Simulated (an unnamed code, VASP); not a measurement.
# InP in VASP and in the unnamed code

The input INCAR:

```
PREC     = Accurate       # precision mode
ENCUT    = 400            # plane-wave cutoff, eV
EDIFF    = 1E-6           # SCF threshold, eV
ISMEAR   = 0              # smearing method
SIGMA    = 0.1            # smearing width, eV
LREAL    = False          # projectors in reciprocal space
LASPH    = True           # aspherical terms in the spheres
NELM     = 120            # most SCF steps
ALGO     = Normal         # electronic algorithm
ISIF     = 2              # what is computed and relaxed
LWAVE    = False          # write WAVECAR
LCHARG   = True           # write CHGCAR
LDIPOL   = True         
IDIPOL   = 3            
DIPOL    = 0.5 0.5 0.424
GGA      = PE             # functional
IVDW     = 12             # dispersion correction
LELF     = True           # ELF
LVHAR    = True         
LVACPOTAV= True         
NBANDS   = 86             # bands
GGA_COMPAT= False        
NELMDL   = -8
```

KPOINTS

```
regular mesh
0
Gamma
  3 4 1
```

Contents of POSCAR:

```
InP
1.0
    7.7337451206      0.0000000000      0.0000000000
    0.0000000000      5.4685836187      0.0000000000
    0.0000000000      0.0000000000     25.7803088404
In P
8 8
Direct
    0.2500000000      0.5000000000      0.3103143585
    0.7500000000      0.5000000000      0.3103143585
    0.5000000000      0.0000000000      0.3853109884
    0.0000000000      0.0000000000      0.3853109884
    0.7451032417      0.5000221473      0.4686714524
    0.2483188087      0.5004867844      0.4676904949
    0.0064144125      0.0038531345      0.5316266522
    0.5037690040     -0.0004517177      0.5337363300
    0.2500000000      0.0000000000      0.3103143585
    0.7500000000      0.0000000000      0.3103143585
    0.5000000000      0.5000000000      0.3853109884
    0.0000000000      0.5000000000      0.3853109884
    0.7540003431     -0.0002594799      0.4630427730
    0.2575467476     -0.0000087237      0.4620838176
   -0.0025221215      0.5012320739      0.5373213412
    0.4947708080      0.4995250178      0.5380579054
```

Input for the unnamed code:

```yaml
crystal:
  lattice:
    - [7.7337451206, 0.0, 0.0]
    - [0.0, 5.4685836187, 0.0]
    - [0.0, 0.0, 25.7803088404]
  atoms:
    - { symbol: In, position: [0.25, 0.5, 0.3103143585] }
    - { symbol: In, position: [0.75, 0.5, 0.3103143585] }
    - { symbol: P, position: [0.25, 0.0, 0.3103143585] }
    - { symbol: P, position: [0.75, 0.0, 0.3103143585] }
    - { symbol: In, position: [0.5, 0.0, 0.3853109884] }
    - { symbol: In, position: [0.0, 0.0, 0.3853109884] }
    - { symbol: P, position: [0.5, 0.5, 0.3853109884] }
    - { symbol: P, position: [0.0, 0.5, 0.3853109884] }
    - { symbol: In, position: [0.7451032417, 0.5000221473, 0.4686714524] }
    - { symbol: In, position: [0.2483188087, 0.5004867844, 0.4676904949] }
    - { symbol: P, position: [0.7540003431, -0.0002594799, 0.463042773] }
    - { symbol: P, position: [0.2575467476, -8.7237e-06, 0.4620838176] }
    - { symbol: In, position: [0.0064144125, 0.0038531345, 0.5316266522] }
    - { symbol: In, position: [0.503769004, -0.0004517177, 0.53373633] }
    - { symbol: P, position: [-0.0025221215, 0.5012320739, 0.5373213412] }
    - { symbol: P, position: [0.494770808, 0.4995250178, 0.5380579054] }
basis:
  ecutwfc: 420
kpoints:
  mp_grid: { grid: [3, 4, 1] }
hamiltonian:
  xc: pbe
  dispersion: d3bj
scf:
  occupations: { method: gaussian, width: 0.1 }
output:
  forces: true
  eigenvalues: true
  write_density: true
  volumetric_format: npy
efield:
  axis: 3
  dipole_correction: true
  ramp_width: 0.04
```

Alike in both runs: task single point; functional PBE; dispersion D3(BJ); k mesh 3 × 4 × 1; occupations gaussian, width 0.1 eV; no spin polarisation.

```csv
,VASP,unnamed code
version,VASP 6.6.1,unnamed code
potentials or method,"VASP PAW PBE potentials, release 64 (In_d, P)","scalar-relativistic, plane waves, PAW"
plane-wave cutoff (eV),400,420
valence electrons in the cell,144,144
```

|  | VASP | unnamed code | unnamed code less VASP |
| --- | --- | --- | --- |
| gap on the k mesh at the Fermi level (eV) | none | none | - |
| rms of the force components (eV/Å) | 0.200 | 0.200 | +0.0007 |
| work function, face that differs most (eV) | 4.45 | 4.45 | -0.001 |

A gap of «none» marks a metal or a gap that the smearing closes.

Cost of the runs:

|  | VASP | unnamed code |
| --- | --- | --- |
| wall time | not given | 20 s |
| run on | 1 core | 4 threads |
| processor | virtual AMD Turin | Arm Neoverse V1 |
| launch command | `mpirun -np 1 vasp_std > vasp.out` | `dft run input.yaml --threads 4 --pin off --max-ram 10240MiB --backend cpu --events-out ev --progress --plain --runs-dir out` |

Each run was timed once on a shared host, so it is rough. A time includes anything else that the run computed. The unnamed code was a development build.
